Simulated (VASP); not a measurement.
Write the native input for VASP 6.6.1 that does the following.

```
Task                   : relaxation of cell and atoms
Functional             : r2SCAN
Potentials or basis    : VASP PAW PBE potentials, release 64 (Be)
Cutoff                 : 660 eV
k mesh                 : 8 × 8 × 8
Occupations            : gaussian, width 0.1 eV
Spin                   : no spin polarisation
Dipole correction      : no
Further INCAR settings : ALGO = Normal; EDIFF = 1e-07; IBRION = 2; EDIFFG = -0.04; NSW = 90; ISIF = 3
```

The system is Be.

```
CELL_PARAMETERS angstrom
0.00000 2.08539 2.08539
2.08539 0.00000 2.08539
2.08539 2.08539 0.00000
ATOMIC_POSITIONS crystal
Be 0.50000 0.50000 0.50000
Be 0.75000 0.75000 0.75000
```

This isn't the form of Be at room conditions, which is hcp.

The input as run:

POSCAR

```
Be
1.0
    0.0000000000      2.0853858761      2.0853858761
    2.0853858761      0.0000000000      2.0853858761
    2.0853858761      2.0853858761      0.0000000000
Be
2
Direct
    0.5000000000      0.5000000000      0.5000000000
    0.7500000000      0.7500000000      0.7500000000
```

INCAR.step1

```
ALGO = Normal
EDIFF = 1E-5
EDIFFG = -0.005
ENCUT = 660
GGA = PE
GGA_COMPAT = False
IBRION = 2
ISIF = 3
ISMEAR = 0
LASPH = True
LCHARG = False
LREAL = False
LWAVE = True
NELM = 120
NELMIN = 4
NSW = 100
PREC = Accurate
SIGMA = 0.1
```

INCAR.step2

```
ALGO = Normal
EDIFF = 1E-7
EDIFFG = -0.04
ENCUT = 660
GGA_COMPAT = False
IBRION = 2
ISIF = 3
ISMEAR = 0
ISTART = 1
LASPH = True
LCHARG = False
LMIXTAU = True
LREAL = False
LWAVE = False
METAGGA = R2SCAN
NELM = 120
NELMIN = 4
NSW = 90
PREC = Accurate
SIGMA = 0.1
```

KPOINTS

```
k-points
0
Gamma
  8 8 8
```

Potentials or basis: VASP PAW PBE potentials, release 64 (Be).

Run with:

```bash
$ cat potpaw_PBE.64/Be/POTCAR > POTCAR
$ cp INCAR.step1 INCAR
$ mpirun -np 1 vasp_std > vasp.out
$ cp INCAR.step2 INCAR
$ mpirun -np 1 vasp_std > vasp.out
```

It gave:

```yaml
Relaxed_volume: 15.02 Å³/atom
Relaxed_cell: a = 3.489 Å, b = 3.489 Å, c = 3.489 Å, α = 60.00°, β = 60.00°, γ = 60.00°
Space_group_after_relaxing_to_0.1_Å: Fd-3m (No. 227)
Energy_gained_by_relaxing: 629.8 meV/atom
Ionic_steps: 4
Pressure_after_relaxing: 0.2 GPa
Band_gap_on_the_k_mesh: zero (bands 2 and 3 overlap by 6.63 eV)
```

Caveat: the volume moved by over 15 % at a fixed basis, so the end points are rough; the PAW data sets were made with another functional, which shifts forces and pressure a little.

Run time: 2.1 min on 1 thread of Intel Xeon 8481C (shared host), peak memory 0.15 GiB.
